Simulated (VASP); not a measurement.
# KNaICl (P4/mmm) in VASP: notebook

KNaICl is run at these levels: LDA; tasks: single point.

Program: VASP 6.6.1. These are calculated values, not measurements. Logs are shortened: lines on timing, memory, paths and dates and some standing lists are left out, and cuts for length are marked.

### 1 The cell of the first run

It takes space group P4/mmm (No. 123, tetragonal). Conventional cell: a = 4.051 Å, b = 4.051 Å, c = 6.603 Å, α = 90.00°, β = 90.00°, γ = 90.00°. K (site symmetry 4/mmm) has 4 Cl at 2.86 Å and 2 I at 3.30 Å within 3.8 Å. Within 3.8 Å of Na (site symmetry 4/mmm) lie 4 I at 2.86 Å and 2 Cl at 3.30 Å. Within 3.8 Å of I (site symmetry 4/mmm) lie 4 Na at 2.86 Å and 2 K at 3.30 Å. Cl (site symmetry 4/mmm) has 4 K at 2.86 Å and 2 Na at 3.30 Å within 3.8 Å.

### 2 Single point, LDA (27.10 Å³/atom)

Contents of INCAR:

```
SYSTEM = KNaICl
PREC = Accurate ; ENCUT = 500
EDIFF = 1E-6 ; ISMEAR = 0
SIGMA = 0.05 ; LREAL = .False.
LASPH = .True. ; NELM = 120
ALGO = Normal ; ISIF = 2
LWAVE = .False. ; LCHARG = .False.
GGA = CA ; NBANDS = 23
GGA_COMPAT = .False.
```

Contents of KPOINTS:

```
regular mesh
0
Gamma
  6 6 4
  0 0 0
```

Contents of POSCAR:

```
KNaICl
1.0
    4.0513154694      0.0000000000      0.0000000000
    0.0000000000      4.0513154694      0.0000000000
    0.0000000000      0.0000000000      6.6032390835
K Na I Cl
1 1 1 1
Direct
    0.5000000000      0.5000000000      0.5000000000
    0.0000000000      0.0000000000      0.0000000000
    0.5000000000      0.5000000000      0.0000000000
    0.0000000000      0.0000000000      0.5000000000
```

Potentials or basis: VASP PAW LDA potentials, release 64 (K_sv, Na_pv, I, Cl).

Started as:

```
$ cat potpaw_LDA.64/K_sv/POTCAR potpaw_LDA.64/Na_pv/POTCAR potpaw_LDA.64/I/POTCAR potpaw_LDA.64/Cl/POTCAR > POTCAR
$ mpirun -np 1 vasp_std > vasp.out
```

OUTCAR:

```text
SYSTEM = KNaICl
   PREC = Accurate
   ENCUT = 500
   EDIFF = 1E-6
   ISMEAR = 0
   LREAL = .False.
   LASPH = .True.
   NELM = 120
   ISIF = 2
   GGA = CA

 ion  position               nearest neighbor table
   1  0.500  0.500  0.500-   4 2.86   4 2.86   4 2.86   4 2.86   3 3.30   3 3.30
   2  0.000  0.000  0.000-   3 2.86   3 2.86   3 2.86   3 2.86
   3  0.500  0.500  0.000-   2 2.86   2 2.86   2 2.86   2 2.86   1 3.30   1 3.30
   4  0.000  0.000  0.500-   1 2.86   1 2.86   1 2.86   1 2.86

  LATTYP: Found a simple tetragonal cell.
 ALAT       =     4.0513154694
 C/A-ratio  =     1.6299000000

  Lattice vectors:

 A1 = (   4.0513154694,   0.0000000000,   0.0000000000)
 A2 = (   0.0000000000,   4.0513154694,   0.0000000000)
 A3 = (   0.0000000000,   0.0000000000,   6.6032390835)

Analysis of symmetry for initial positions (statically):
=====================================================================
 Subroutine PRICEL returns:
 Original cell was already a primitive cell.

 Routine SETGRP: Setting up the symmetry group for a
 simple tetragonal supercell.

 Subroutine GETGRP returns: Found 16 space group operations
 (whereof 16 operations were pure point group operations)
 out of a pool of 16 trial point group operations.

The static configuration has the point symmetry D_4h.

Analysis of symmetry for dynamics (positions and initial velocities):
=====================================================================
 Subroutine PRICEL returns:
 Original cell was already a primitive cell.

 Routine SETGRP: Setting up the symmetry group for a
 simple tetragonal supercell.

 Subroutine GETGRP returns: Found 16 space group operations
 (whereof 16 operations were pure point group operations)
 out of a pool of 16 trial point group operations.

The dynamic configuration has the point symmetry D_4h.

 Subroutine INISYM returns: Found 16 space group operations
 (whereof 16 operations are pure point group operations),
 and found     1 'primitive' translations

----------------------------------------------------------------------------------------

                                     Primitive cell

  volume of cell :     108.3800

  direct lattice vectors                    reciprocal lattice vectors
     4.051315469  0.000000000  0.000000000     0.246833407  0.000000000  0.000000000
     0.000000000  4.051315469  0.000000000     0.000000000  0.246833407  0.000000000
     0.000000000  0.000000000  6.603239084     0.000000000  0.000000000  0.151440829

  length of vectors
     4.051315469  4.051315469  6.603239084     0.246833407  0.246833407  0.151440829

  position of ions in fractional coordinates (direct lattice)
     0.500000000  0.500000000  0.500000000
     0.000000000  0.000000000  0.000000000
     0.500000000  0.500000000  0.000000000
     0.000000000  0.000000000  0.500000000

  ion indices of the primitive-cell ions
   primitive index   ion index
                 1           1
                 2           2
                 3           3
                 4           4

----------------------------------------------------------------------------------------

 KPOINTS: regular mesh

Automatic generation of k-mesh.
 Grid dimensions read from file:
 generate k-points for:    6    6    4

 Generating k-lattice:

  Cartesian coordinates                     Fractional coordinates (reciprocal lattice)
     0.041138901  0.000000000  0.000000000     0.166666667  0.000000000  0.000000000
     0.000000000  0.041138901  0.000000000     0.000000000  0.166666667  0.000000000
     0.000000000  0.000000000  0.037860207     0.000000000  0.000000000  0.250000000

  Length of vectors
     0.041138901  0.041138901  0.037860207

  Shift w.r.t. Gamma in fractional coordinates (k-lattice)
     0.000000000  0.000000000  0.000000000

 Subroutine IBZKPT returns following result:
 ===========================================

 Found     30 irreducible k-points:

 Following reciprocal coordinates:
            Coordinates               Weight
  0.000000  0.000000  0.000000      1.000000
  0.166667  0.000000  0.000000      4.000000
  0.333333  0.000000  0.000000      4.000000
  0.500000  0.000000  0.000000      2.000000
  0.166667  0.166667  0.000000      4.000000
  0.333333  0.166667  0.000000      8.000000
[... 16 lines left out ...]
  0.333333  0.000000  0.500000      4.000000
  0.500000  0.000000  0.500000      2.000000
 [... further k-points ...]
   k-points           NKPTS =     30   k-points in BZ     NKDIM =     30   number of bands    NBANDS=     23
   number of dos      NEDOS =    301   number of ions     NIONS =      4
   total plane-waves  NPLWV =  43200
   dimension x,y,z NGX =    30 NGY =   30 NGZ =   48
   dimension x,y,z NGXF=    60 NGYF=   60 NGZF=   96
   ions per type =               1   1   1   1
   NGX,Y,Z   is equivalent  to a cutoff of  12.31, 12.31, 12.08 a.u.
   NGXF,Y,Z  is equivalent  to a cutoff of  24.62, 24.62, 24.17 a.u.
 SYSTEM =  KNaICl
   PREC   = accura    normal or accurate (medium, high low for compatibility)
   ISTART =      0    job   : 0-new  1-cont  2-samecut
   ICHARG =      2    charge: 1-file 2-atom 10-const
   ISPIN  =      1    spin polarized calculation?
   LNONCOLLINEAR =      F non collinear calculations
   LSORBIT =      F    spin-orbit coupling
   LASPH  =      T    aspherical Exc in radial PAW
   ENCUT  =  500.0 eV  36.75 Ry    6.06 a.u.   7.39  7.39 12.04*2*pi/ulx,y,z
   NELM   =    120;   NELMIN=  2; NELMDL= -5     # of ELM steps
   EDIFF  = 0.1E-05   stopping-criterion for ELM
   LREAL  =      F    real-space projection
   EDIFFG = 0.1E-04   stopping-criterion for IOM
   NSW    =      0    number of steps for IOM
   IBRION =     -1    ionic relax: 0-MD 1-quasi-New 2-CG
   NFREE  =      0    steps in history (QN), initial steepest desc. (CG)
   ISIF   =      2    stress and relaxation
   ISYM   =      2    0-nonsym 1-usesym 2-fastsym
   POTIM  = 0.5000    time-step for ionic-motion
   TEBEG  =    0.0;   TEEND  =   0.0 temperature during run
   PSTRESS=    0.0 pullay stress
   NELECT =      30.0000    total number of electrons
   NUPDOWN=      -1.0000    fix difference up-down
   EMIN   =  10.00;   EMAX   =-10.00  energy-range for DOS
   EFERMI =   0.00;   METHOD = LEGACY
   ISMEAR =     0;   SIGMA  =   0.05  broadening in eV -4-tet -1-fermi 0-gaus
   EFERMI_NEDOS =   21; number of points for ismear=-14 and -15
   IALGO  =     38    algorithm
   IMIX   =      4    mixing-type and parameters
     AMIX     =   0.40;   BMIX     =  1.00
     AMIX_MAG =   1.60;   BMIX_MAG =  1.00
  volume/ion in A,a.u.               =      27.10       182.85
  Fermi-wavevector in a.u.,A,eV,Ry     =   1.066921  2.016188 15.487785  1.138320
  Thomas-Fermi vector in A             =   2.202521
   LORBIT       =      0    0 simple, 1 ext, 2 COOP (PROOUT), +10 PAW based schemes
   GGA     = CA    functional components
   LHFCALC =     F    Hartree Fock is set to
   AEXX    =    0.0000 exact exchange contribution
   IVDW    =     0    specifies the selected vdW correction
   LEPSILON=     F    determine dielectric tensor
   LRPA    =     F    only Hartree local field effects (RPA)
 non-spin polarized calculation
 Gauss-broadening in eV      SIGMA  =   0.05
  energy-cutoff  :      500.00
  volume of cell :      108.38
 maximum number of plane-waves:      2784
 NGX is ok and might be reduce to    30

 number of electron      30.0000000 magnetization

 Free energy of the ion-electron system (eV)
  ---------------------------------------------------
  ext. energy  EPLUGINS =         0.00000000
  ---------------------------------------------------
  free energy    TOTEN  =       -12.98156247 eV

  energy without entropy =      -12.98156247  energy(sigma->0) =      -12.98156247

 E-fermi :   1.0152     XC(G=0):  -8.8358

 val. band max:        0.6820825714   @ k =   0.5000   0.0000   0.0000
 cond. band min:       4.9804407074   @ k =   0.0000   0.0000   0.0000
 fundamental gap:      4.2983581360
 Fermi energy:         1.0151612271

 k-point     1 :       0.0000    0.0000    0.0000
  band No.  band energies     occupation
      1     -26.4205      2.00000
      2     -21.4014      2.00000
      3     -21.4014      2.00000
      4     -21.3749      2.00000
      5     -12.1207      2.00000
      6     -10.6241      2.00000
[... 15 lines left out ...]
     22       9.1571      0.00000
     23       9.7733      0.00000

 k-point     2 :       0.1667    0.0000    0.0000
  band No.  band energies     occupation
      1     -26.4163      2.00000
      2     -21.4059      2.00000
      3     -21.4005      2.00000
      4     -21.3746      2.00000
      5     -12.2309      2.00000
      6     -10.5476      2.00000
[... 15 lines left out ...]
     22       9.5659      0.00000
     23      10.0632      0.00000

 k-point     3 :       0.3333    0.0000    0.0000
  band No.  band energies     occupation
      1     -26.4079      2.00000
      2     -21.4150      2.00000
      3     -21.3986      2.00000
      4     -21.3740      2.00000
      5     -12.4222      2.00000
      6     -10.3777      2.00000
[... 15 lines left out ...]
     22       9.7793      0.00000
     23      10.1015      0.00000

 k-point     4 :       0.5000    0.0000    0.0000
  band No.  band energies     occupation
      1     -26.4038      2.00000
      2     -21.4195      2.00000
      3     -21.3977      2.00000
      4     -21.3737      2.00000
      5     -12.5075      2.00000
      6     -10.3081      2.00000
[... 15 lines left out ...]
     22       9.7794      0.00000
     23      10.0906      0.00000

 k-point     5 :       0.1667    0.1667    0.0000
  band No.  band energies     occupation
      1     -26.4124      2.00000
      2     -21.4054      2.00000
      3     -21.4042      2.00000
      4     -21.3743      2.00000
      5     -12.2738      2.00000
      6     -10.4740      2.00000
[... 15 lines left out ...]
     22       9.6364      0.00000
     23       9.9813      0.00000

 k-point     6 :       0.3333    0.1667    0.0000
  band No.  band energies     occupation
      1     -26.4044      2.00000
      2     -21.4135      2.00000
      3     -21.4026      2.00000
      4     -21.3738      2.00000
      5     -12.3633      2.00000
      6     -10.3192      2.00000
[... 15 lines left out ...]
     22      10.3849      0.00000
     23      10.7745      0.00000

 k-point     7 :       0.5000    0.1667    0.0000
  band No.  band energies     occupation
      1     -26.4004      2.00000
      2     -21.4178      2.00000
      3     -21.4015      2.00000
      4     -21.3735      2.00000
      5     -12.4091      2.00000
      6     -10.3020      2.00000
[... 353 lines left out ...]
     22       9.6325      0.00000
     23      10.7014      0.00000

 k-point    21 :       0.0000    0.0000    0.5000
  band No.  band energies     occupation
      1     -26.4204      2.00000
      2     -21.4014      2.00000
      3     -21.4014      2.00000
      4     -21.3750      2.00000
      5     -12.1101      2.00000
      6     -10.9737      2.00000
[... 15 lines left out ...]
     22       9.8091      0.00000
     23       9.8696      0.00000

 k-point    22 :       0.1667    0.0000    0.5000
  band No.  band energies     occupation
      1     -26.4163      2.00000
      2     -21.4059      2.00000
      3     -21.4005      2.00000
      4     -21.3747      2.00000
      5     -12.2233      2.00000
      6     -10.9149      2.00000
[... 15 lines left out ...]
     22       9.7327      0.00000
     23       9.9400      0.00000

 k-point    23 :       0.3333    0.0000    0.5000
  band No.  band energies     occupation
      1     -26.4079      2.00000
      2     -21.4150      2.00000
      3     -21.3986      2.00000
      4     -21.3742      2.00000
      5     -12.4183      2.00000
      6     -10.7989      2.00000
[... 15 lines left out ...]
     22      10.2382      0.00000
     23      10.7181      0.00000

 k-point    24 :       0.5000    0.0000    0.5000
  band No.  band energies     occupation
      1     -26.4037      2.00000
      2     -21.4195      2.00000
      3     -21.3977      2.00000
      4     -21.3739      2.00000
      5     -12.5048      2.00000
      6     -10.7424      2.00000
[... 15 lines left out ...]
     22      10.5857      0.00000
     23      10.8084      0.00000

 [... further k-points ...]

------------------------ aborting loop because EDIFF is reached ----------------------------------------

  FORCE on cell =-STRESS in cart. coord.  units (eV):
  Direction    XX          YY          ZZ          XY          YZ          ZX
  --------------------------------------------------------------------------------------
  -------------------------------------------------------------------------------------
  Total        4.1984240      4.1984240      0.0341111      0.0000000      0.0000000      0.0000000
  in kB       62.0651392     62.0651392      0.5042627      0.0000000      0.0000000      0.0000000
  external PRESSURE =      41.5448470 kB  Pullay stress =       0.0000000 kB

 VOLUME and BASIS-vectors are now :
 -----------------------------------------------------------------------------
  energy-cutoff  :      500.00
  volume of cell :      108.38
      direct lattice vectors                 reciprocal lattice vectors
     4.051315469  0.000000000  0.000000000     0.246833407  0.000000000  0.000000000
     0.000000000  4.051315469  0.000000000     0.000000000  0.246833407  0.000000000
     0.000000000  0.000000000  6.603239084     0.000000000  0.000000000  0.151440829

 POSITION                                       TOTAL-FORCE (eV/Angst)
 -----------------------------------------------------------------------------------
      2.02566      2.02566      3.30162         0.000000      0.000000      0.000000
      0.00000      0.00000      0.00000         0.000000      0.000000      0.000000
      2.02566      2.02566      0.00000         0.000000      0.000000      0.000000
      0.00000      0.00000      3.30162         0.000000      0.000000      0.000000
 -----------------------------------------------------------------------------------
    total drift:                                0.000000      0.000000      0.000000

  FREE ENERGIE OF THE ION-ELECTRON SYSTEM (eV)
  ---------------------------------------------------
  free  energy   TOTEN  =       -12.9815624666 eV

  energy  without entropy=      -12.9815624666  energy(sigma->0) =      -12.98156247
```

Wall time 80 s (1 thread of Intel Xeon (Emerald Rapids), shared host); peak memory 0.22 GiB.

Results:

```
Free energy            : -12.9816 eV
Pressure               : 4.2 GPa
Band gap on the k mesh : 4.30 eV (least direct gap 4.38 eV)
```

Caveat: the stress differs along the axes, from 0 to 6 GPa; spin-orbit coupling is left out, which moves the levels of the heavy elements. A k mesh can miss the band edges.

### 3 Single point, LDA (27.09 Å³/atom)

Contents of INCAR:

```
ALGO = Normal
EDIFF = 1E-6
ENCUT = 500
GGA_COMPAT = F
ISIF = 2
ISMEAR = 0
LASPH = T
LCHARG = F
LREAL = F
LWAVE = F
NBANDS = 23
NELM = 120
PREC = Accurate
SIGMA = 0.05
```

Contents of KPOINTS:

```
k-points
0
Gamma
  6 6 4
```

Contents of POSCAR:

```
KNaICl
1.0
    4.2358756963      0.0000000000      0.0000000000
    0.0000000000      4.2358756963      0.0000000000
    0.0000000000      0.0000000000      6.0403587429
K Na I Cl
1 1 1 1
Direct
    0.5000000000      0.5000000000      0.5000000000
    0.0000000000      0.0000000000      0.0000000000
    0.5000000000      0.5000000000      0.0000000000
    0.0000000000      0.0000000000      0.5000000000
```

Potentials or basis: VASP PAW LDA potentials, release 64 (K_sv, Na_pv, I, Cl).

Started as:

```
$ cat potpaw_LDA.64/K_sv/POTCAR potpaw_LDA.64/Na_pv/POTCAR potpaw_LDA.64/I/POTCAR potpaw_LDA.64/Cl/POTCAR > POTCAR
$ mpirun -np 1 vasp_std > vasp.out
```

Run time: 49 s. Hardware: 1 thread of Intel Xeon (Emerald Rapids), shared host; peak memory 0.23 GiB.

Results (log left out):

* Free energy: -13.0768 eV
* Pressure: 3.2 GPa
* Band gap on the k mesh: 4.27 eV

Stress tensor (GPa, compression positive):
```
2.05 0.00 0.00
0.00 2.05 0.00
0.00 0.00 5.55
```

Levels at points of the mesh, in eV from the valence-band top:
| k point | band 13 | band 14 | band 15 | band 16 | band 17 | band 18 |
| --- | --- | --- | --- | --- | --- | --- |
| (0.00, 0.00, 0.00) | -0.06 | -0.06 | 0.00 | 4.27 | 5.32 | 6.61 |
| (0.50, 0.00, 0.00) | -1.08 | -0.37 | -0.05 | 6.30 | 6.44 | 7.81 |
| (0.50, 0.50, 0.00) | -0.83 | -0.83 | -0.05 | 4.81 | 5.22 | 5.22 |
| (0.00, 0.00, 0.50) | -0.74 | -0.26 | -0.26 | 5.54 | 6.07 | 6.31 |
| (0.50, 0.00, 0.50) | -0.72 | -0.70 | -0.11 | 5.62 | 5.98 | 8.25 |
| (0.50, 0.50, 0.50) | -1.17 | -1.17 | -0.86 | 5.80 | 7.33 | 7.33 |

Caveat: the cell stands under pressure; spin-orbit coupling is left out, which moves the levels of the heavy elements.

### 4 Single point, LDA (28.71 Å³/atom)

This run uses another cell than the first one, of 28.71 Å³/atom.

Contents of INCAR:

```
SYSTEM = KNaICl
  PREC = Accurate
  ENCUT = 500
  EDIFF = 1E-6
  ISMEAR = 0
  SIGMA = 0.05
  LREAL = .False.
  LASPH = .True.
  NELM = 120
  ALGO = Normal
  ISIF = 2
  LWAVE = .False.
  LCHARG = .True.
  GGA = CA
  LELF = .True.
  LVHAR = .True.
  NBANDS = 23
  GGA_COMPAT = .False.
```

Contents of KPOINTS:

```
regular mesh
0
Gamma
  6 6 4
  0 0 0
```

Contents of POSCAR:

```
KNaICl
1.0
    4.2801427302      0.0000000000      0.0000000000
    0.0000000000      4.2801427302      0.0000000000
    0.0000000000      0.0000000000      6.2691250569
K Na I Cl
1 1 1 1
Direct
    0.5000000000      0.5000000000      0.5000000000
    0.0000000000      0.0000000000      0.0000000000
    0.5000000000      0.5000000000      0.0000000000
    0.0000000000      0.0000000000      0.5000000000
```

Started as:

```
$ cat potpaw_LDA.64/K_sv/POTCAR potpaw_LDA.64/Na_pv/POTCAR potpaw_LDA.64/I/POTCAR potpaw_LDA.64/Cl/POTCAR > POTCAR
$ mpirun -np 1 vasp_std > vasp.out
```

It took 36 s on 1 thread of Intel Xeon 8481C, shared host; peak memory 0.23 GiB.

Results (log left out):

```
Free energy            : -13.1961 eV
Pressure               : 1.3 GPa
Band gap on the k mesh : 4.16 eV (least direct gap 4.19 eV)
```

Stress tensor (GPa, compression positive):
```
0.92 0.00 0.00
0.00 0.92 0.00
0.00 0.00 2.16
```

Levels at points of the mesh, in eV from the valence-band top:
```
           k point  band 11  band 12  band 13  band 14  band 15  band 16  band 17  band 18  band 19  band 20
(0.00, 0.00, 0.00)    -0.69    -0.69    -0.03    -0.03    -0.03     4.16     5.52     6.45     7.69     7.72
(0.50, 0.00, 0.00)    -1.53    -1.19    -0.91    -0.42     0.00     6.30     6.39     7.56     7.84     8.62
(0.50, 0.50, 0.00)    -1.74    -1.00    -0.75    -0.75    -0.12     4.79     5.39     5.39     7.85     9.63
(0.00, 0.00, 0.50)    -1.25    -0.60    -0.60    -0.19    -0.19     5.34     6.23     6.40     6.40     9.08
(0.50, 0.00, 0.50)    -1.84    -0.91    -0.63    -0.60    -0.04     5.56     6.00     8.29     8.73     8.79
(0.50, 0.50, 0.50)    -1.60    -1.10    -1.02    -1.02    -0.72     5.64     7.25     7.25     7.53     7.53
```

Caveat: spin-orbit coupling is left out, which moves the levels of the heavy elements.

[end of part 1 of 2]
